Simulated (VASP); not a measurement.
# Co (P6_3/mmc) in VASP: relaxation of cell and atoms with LDA

Aim: the relaxation of cell and atoms of Co with LDA.

Program: VASP 6.6.1. These are calculated values, not measurements. Logs are shortened: lines on timing, memory, paths and dates and some standing lists are left out, and cuts for length are marked.

### 1 The cell of the first run

The structure is hexagonal, space group P6_3/mmc (No. 194). Conventional cell: a = 2.460 Å, b = 2.460 Å, c = 3.970 Å, α = 90.00°, β = 90.00°, γ = 120.00°. Within 3.2 Å of Co (site symmetry -6m2) lie 12 Co at 2.44 to 2.46 Å.

### 2 Relaxation of cell and atoms, LDA, collinear spin, ferromagnetic start

Contents of INCAR:

```
SYSTEM = Co
ALGO     = Normal         ! electronic algorithm
EDIFF    = 1E-7           ! SCF threshold, eV
EDIFFG   = -0.05          ! ionic threshold
ENCUT    = 600            ! plane-wave cutoff, eV
GGA_COMPAT= .False.      
IBRION   = 2              ! ionic algorithm
ISIF     = 3              ! what is computed and relaxed
ISMEAR   = 0              ! smearing method
ISPIN    = 2              ! spin polarisation
LASPH    = .True.         ! aspherical terms in the spheres
LCHARG   = .False.        ! write CHGCAR
LMAXMIX  = 4              ! l up to which the mixer works
LORBIT   = 11             ! projections on sites
LREAL    = .False.        ! projectors in reciprocal space
LWAVE    = .False.        ! write WAVECAR
MAGMOM   = 1.68 1.68      ! initial moments
NELM     = 200            ! most SCF steps
NELMIN   = 4            
NSW      = 100            ! ionic steps
PREC     = Accurate       ! precision mode
SIGMA    = 0.1            ! smearing width, eV
```

Contents of KPOINTS:

```
k-points
0
Gamma
  9 9 6
  0 0 0
```

Contents of POSCAR:

```
Co
1.0
    2.4600000000      0.0000000000      0.0000000000
   -1.2300000000      2.1304225000      0.0000000000
    0.0000000000      0.0000000000      3.9700000000
Co
2
Direct
    0.3333333000      0.6666667000      0.2500000000
    0.6666667000      0.3333333000      0.7500000000
```

Potentials or basis: VASP PAW LDA potentials, release 64 (Co).

On the command line:

```bash
cat potpaw_LDA.64/Co/POTCAR > POTCAR
mpirun -np 1 vasp_std > vasp.out
```

OUTCAR:

```text
SYSTEM = Co
   EDIFF = 1E-7
   EDIFFG = -0.05
   ENCUT = 600
   IBRION = 2
   ISIF = 3
   ISMEAR = 0
   ISPIN = 2
   LASPH = .True.
   LORBIT = 11
   LREAL = .False.
   NELM = 200
   NELMIN = 4
   NSW = 100
   PREC = Accurate

 ion  position               nearest neighbor table
   1  0.333  0.667  0.250-   2 2.44   2 2.44   2 2.44   2 2.44   2 2.44   2 2.44
   2  0.667  0.333  0.750-   1 2.44   1 2.44   1 2.44   1 2.44   1 2.44   1 2.44

  LATTYP: Found a hexagonal cell.
 ALAT       =     2.4600000000
 C/A-ratio  =     1.6138211382

  Lattice vectors:

 A1 = (   2.4600000000,   0.0000000000,   0.0000000000)
 A2 = (  -1.2300000000,   2.1304225000,   0.0000000000)
 A3 = (   0.0000000000,   0.0000000000,   3.9700000000)

Analysis of symmetry for initial positions (statically):
=====================================================================
 Subroutine PRICEL returns:
 Original cell was already a primitive cell.

 Routine SETGRP: Setting up the symmetry group for a
 hexagonal supercell.

 Subroutine GETGRP returns: Found 24 space group operations
 (whereof 12 operations were pure point group operations)
 out of a pool of 24 trial point group operations.

The static configuration has the point symmetry D_3d.
 The point group associated with its full space group is D_6h.

Analysis of symmetry for dynamics (positions and initial velocities):
=====================================================================
 Subroutine PRICEL returns:
 Original cell was already a primitive cell.

 Routine SETGRP: Setting up the symmetry group for a
 hexagonal supercell.

 Subroutine GETGRP returns: Found 24 space group operations
 (whereof 12 operations were pure point group operations)
 out of a pool of 24 trial point group operations.

The dynamic configuration has the point symmetry D_3d.
 The point group associated with its full space group is D_6h.

Analysis of structural, dynamic, and magnetic symmetry:
=====================================================================
 Subroutine PRICEL returns:
 Original cell was already a primitive cell.

 Routine SETGRP: Setting up the symmetry group for a
 hexagonal supercell.

 Subroutine GETGRP returns: Found 24 space group operations
 (whereof 12 operations were pure point group operations)
 out of a pool of 24 trial point group operations.

The overall configuration has the point symmetry D_3d.
 The point group associated with its full space group is D_6h.

 Subroutine INISYM returns: Found 24 space group operations
 (whereof 12 operations are pure point group operations),
 and found     1 'primitive' translations

----------------------------------------------------------------------------------------

                                     Primitive cell

  volume of cell :      20.8061

  direct lattice vectors                    reciprocal lattice vectors
     2.460000000  0.000000000  0.000000000     0.406504065  0.234695231  0.000000000
    -1.230000000  2.130422500  0.000000000     0.000000000  0.469390461  0.000000000
     0.000000000  0.000000000  3.970000000     0.000000000  0.000000000  0.251889169

  length of vectors
     2.460000000  2.460000006  3.970000000     0.469390462  0.469390461  0.251889169

  position of ions in fractional coordinates (direct lattice)
     0.333333300  0.666666700  0.250000000
     0.666666700  0.333333300  0.750000000

  ion indices of the primitive-cell ions
   primitive index   ion index
                 1           1
                 2           2

----------------------------------------------------------------------------------------

 KPOINTS: k-points

Automatic generation of k-mesh.
 Grid dimensions read from file:
 generate k-points for:    9    9    6

 Generating k-lattice:

  Cartesian coordinates                     Fractional coordinates (reciprocal lattice)
     0.045167118  0.026077248  0.000000000     0.111111111 -0.000000000  0.000000000
     0.000000000  0.052154496  0.000000000     0.000000000  0.111111111  0.000000000
     0.000000000  0.000000000  0.041981528     0.000000000  0.000000000  0.166666667

  Length of vectors
     0.052154496  0.052154496  0.041981528

  Shift w.r.t. Gamma in fractional coordinates (k-lattice)
     0.000000000  0.000000000  0.000000000

 Subroutine IBZKPT returns following result:
 ===========================================

 Found     48 irreducible k-points:

 Following reciprocal coordinates:
            Coordinates               Weight
  0.000000  0.000000  0.000000      1.000000
  0.111111 -0.000000  0.000000      6.000000
  0.222222  0.000000  0.000000      6.000000
  0.333333  0.000000  0.000000      6.000000
  0.444444  0.000000  0.000000      6.000000
  0.111111  0.111111  0.000000      6.000000
[... 16 lines left out ...]
  0.333333  0.222222  0.166667     24.000000
  0.333333  0.333333  0.166667      4.000000
 [... further k-points ...]
   k-points           NKPTS =     48   k-points in BZ     NKDIM =     48   number of bands    NBANDS=     15
   number of dos      NEDOS =    301   number of ions     NIONS =      2
   total plane-waves  NPLWV =  12800
   dimension x,y,z NGX =    20 NGY =   20 NGZ =   32
   dimension x,y,z NGXF=    40 NGYF=   40 NGZF=   64
   ions per type =               2
   NGX,Y,Z   is equivalent  to a cutoff of  13.52, 13.52, 13.40 a.u.
   NGXF,Y,Z  is equivalent  to a cutoff of  27.03, 27.03, 26.80 a.u.
 SYSTEM =  Co
   PREC   = accura    normal or accurate (medium, high low for compatibility)
   ISTART =      0    job   : 0-new  1-cont  2-samecut
   ICHARG =      2    charge: 1-file 2-atom 10-const
   ISPIN  =      2    spin polarized calculation?
   LNONCOLLINEAR =      F non collinear calculations
   LSORBIT =      F    spin-orbit coupling
   LASPH  =      T    aspherical Exc in radial PAW
   ENCUT  =  600.0 eV  44.10 Ry    6.64 a.u.   4.91  4.91  7.93*2*pi/ulx,y,z
   NELM   =    200;   NELMIN=  4; NELMDL= -5     # of ELM steps
   EDIFF  = 0.1E-06   stopping-criterion for ELM
   LREAL  =      F    real-space projection
   EDIFFG = -.5E-01   stopping-criterion for IOM
   NSW    =    100    number of steps for IOM
   IBRION =      2    ionic relax: 0-MD 1-quasi-New 2-CG
   NFREE  =      1    steps in history (QN), initial steepest desc. (CG)
   ISIF   =      3    stress and relaxation
   ISYM   =      2    0-nonsym 1-usesym 2-fastsym
   POTIM  = 0.5000    time-step for ionic-motion
   TEBEG  =    0.0;   TEEND  =   0.0 temperature during run
   PSTRESS=    0.0 pullay stress
   NELECT =      18.0000    total number of electrons
   NUPDOWN=      -1.0000    fix difference up-down
   EMIN   =  10.00;   EMAX   =-10.00  energy-range for DOS
   EFERMI =   0.00;   METHOD = LEGACY
   ISMEAR =     0;   SIGMA  =   0.10  broadening in eV -4-tet -1-fermi 0-gaus
   EFERMI_NEDOS =   21; number of points for ismear=-14 and -15
   IALGO  =     38    algorithm
   IMIX   =      4    mixing-type and parameters
     AMIX     =   0.40;   BMIX     =  1.00
     AMIX_MAG =   1.60;   BMIX_MAG =  1.00
  volume/ion in A,a.u.               =      10.40        70.20
  Fermi-wavevector in a.u.,A,eV,Ry     =   1.559918  2.947818 33.107674  2.433345
  Thomas-Fermi vector in A             =   2.663206
   LORBIT       =     11    0 simple, 1 ext, 2 COOP (PROOUT), +10 PAW based schemes
   GGA     = CA    functional components
   LHFCALC =     F    Hartree Fock is set to
   AEXX    =    0.0000 exact exchange contribution
   IVDW    =     0    specifies the selected vdW correction
   LEPSILON=     F    determine dielectric tensor
   LRPA    =     F    only Hartree local field effects (RPA)
 conjugate gradient relaxation of ions
 spin polarized calculation
 Gauss-broadening in eV      SIGMA  =   0.10
  energy-cutoff  :      600.00
  volume of cell :       20.81
 maximum number of plane-waves:       708
 NGX is ok and might be reduce to    20

--------------------------------------- Ionic step        1  -------------------------------------------

 number of electron      18.0000000 magnetization       2.9855331

 Free energy of the ion-electron system (eV)
  ---------------------------------------------------
  ext. energy  EPLUGINS =         0.00000000
  ---------------------------------------------------
  free energy    TOTEN  =       -16.23525839 eV

  energy without entropy =      -16.22753542  energy(sigma->0) =      -16.23139691

------------------------ aborting loop because EDIFF is reached ----------------------------------------

  FORCE on cell =-STRESS in cart. coord.  units (eV):
  Direction    XX          YY          ZZ          XY          YZ          ZX
  --------------------------------------------------------------------------------------
  -------------------------------------------------------------------------------------
  Total       -1.4338901     -1.4338901     -1.4392918     -0.0000000      0.0000000      0.0000000
  in kB     -110.4167856   -110.4167863   -110.8327447     -0.0000000      0.0000000      0.0000000
  external PRESSURE =    -110.5554388 kB  Pullay stress =       0.0000000 kB
[... 57 lines left out ...]
  energy  without entropy=      -16.1846165141  energy(sigma->0) =      -16.19093776

--------------------------------------- Ionic step        3  -------------------------------------------

 number of electron      18.0000004 magnetization       2.9711068

 Free energy of the ion-electron system (eV)
  ---------------------------------------------------
  ext. energy  EPLUGINS =         0.00000000
  ---------------------------------------------------
  free energy    TOTEN  =       -16.26684171 eV

  energy without entropy =      -16.25890381  energy(sigma->0) =      -16.26287276

 E-fermi :  11.1248     XC(G=0): -14.2375

 val. band max:       11.1241633638   @ k =   0.2222   0.1111   0.1667
 cond. band min:      11.1402603863   @ k =   0.2222   0.1111   0.3333
 fundamental gap:      0.0160970225
 Fermi energy:        11.1248051664

 spin component 1

 k-point     1 :       0.0000    0.0000    0.0000
  band No.  band energies     occupation
      1       1.7587      1.00000
      2       5.7005      1.00000
      3       8.5912      1.00000
      4       8.6122      1.00000
      5       8.6122      1.00000
      6       8.9816      1.00000
      7       8.9816      1.00000
      8       9.3807      1.00000
      9       9.3807      1.00000
     10      10.6662      1.00000
     11      10.6662      1.00000
     12      11.0775      0.74820
     13      18.4317      0.00000
     14      33.8227      0.00000
     15      37.1716      0.00000
[... 399 lines left out ...]
      1       6.7203      1.00000
      2       7.0841      1.00000
      3       7.0841      1.00000
      4       7.3752      1.00000
      5       8.2671      1.00000
      6       8.2671      1.00000
      7       9.3452      1.00000
      8      10.4113      1.00000
      9      10.5840      1.00000
     10      10.5840      1.00000
     11      16.5600      0.00000
     12      17.1450      0.00000
     13      17.1450      0.00000
     14      22.8847      0.00000
     15      23.8473      0.00000

 [... further k-points ...]

 spin component 2

 k-point     1 :       0.0000    0.0000    0.0000
  band No.  band energies     occupation
      1       1.9427      1.00000
      2       6.5608      1.00000
      3       9.9628      1.00000
      4       9.9734      1.00000
      5       9.9734      1.00000
      6      10.3882      1.00000
      7      10.3882      1.00000
      8      10.8444      0.99996
      9      10.8444      0.99996
     10      11.2517      0.03631
     11      12.2280      0.00000
     12      12.2280      0.00000
     13      19.3674      0.00000
     14      33.8694      0.00000
     15      37.3052      0.00000
[... 443 lines left out ...]
  FREE ENERGIE OF THE ION-ELECTRON SYSTEM (eV)
  ---------------------------------------------------
  free  energy   TOTEN  =       -16.2668417111 eV

  energy  without entropy=      -16.2589038131  energy(sigma->0) =      -16.26287276

 reached required accuracy - stopping structural energy minimisation

 total charge

# of ion       s       p       d       tot
------------------------------------------
    1        0.524   0.590   7.346   8.460
    2        0.524   0.590   7.346   8.460
--------------------------------------------------
tot          1.049   1.180  14.691  16.919

 magnetization (x)

# of ion       s       p       d       tot
------------------------------------------
    1       -0.014  -0.040   1.533   1.479
    2       -0.014  -0.040   1.533   1.479
--------------------------------------------------
tot         -0.028  -0.080   3.065   2.957
```

Wall time 60 s (1 thread of Intel Xeon (Emerald Rapids), shared host); peak memory 0.16 GiB.

What came out:

```yaml
Free_energy: -16.2668 eV
Relaxed_volume: 9.97 Å³/atom
Relaxed_cell: a = 2.426 Å, b = 2.426 Å, c = 3.914 Å, α = 90.00°, β = 90.00°, γ = 120.00°
Space_group_after_relaxing_to_0.1_Å: P6_3/mmc (No. 194)
Energy_gained_by_relaxing: 15.8 meV/atom
Ionic_steps: 3
Pressure_after_relaxing: -0.3 GPa
Net_moment: 2.97 μB per cell
Site_moments: Co +1.48 μB
Valence_electrons_inside_the_program's_atomic_spheres: Co 8.46
```

Step by step:
| step | energy change (eV) | largest force (eV/Å) | pressure (GPa) | volume (Å³) |
| --- | --- | --- | --- | --- |
| 1 | 0.0000 | 0.0000 | -11.06 | 20.81 |
| 2 | 0.0380 | 0.0000 | 19.02 | 18.72 |
| 3 | -0.0316 | 0.0000 | -0.31 | 19.95 |

Final structure:
```cif
data_structure
_symmetry_space_group_name_H-M 'P 1'
_symmetry_Int_Tables_number 1
_cell_length_a 2.4257
_cell_length_b 2.4257
_cell_length_c 3.9144
_cell_angle_alpha 90.000
_cell_angle_beta 90.000
_cell_angle_gamma 120.000
_cell_volume 19.95
loop_
_atom_site_label
_atom_site_type_symbol
_atom_site_fract_x
_atom_site_fract_y
_atom_site_fract_z
_atom_site_occupancy
Co1 Co 0.33333 0.66667 0.25000 1
Co2 Co 0.66667 0.33333 0.75000 1
```
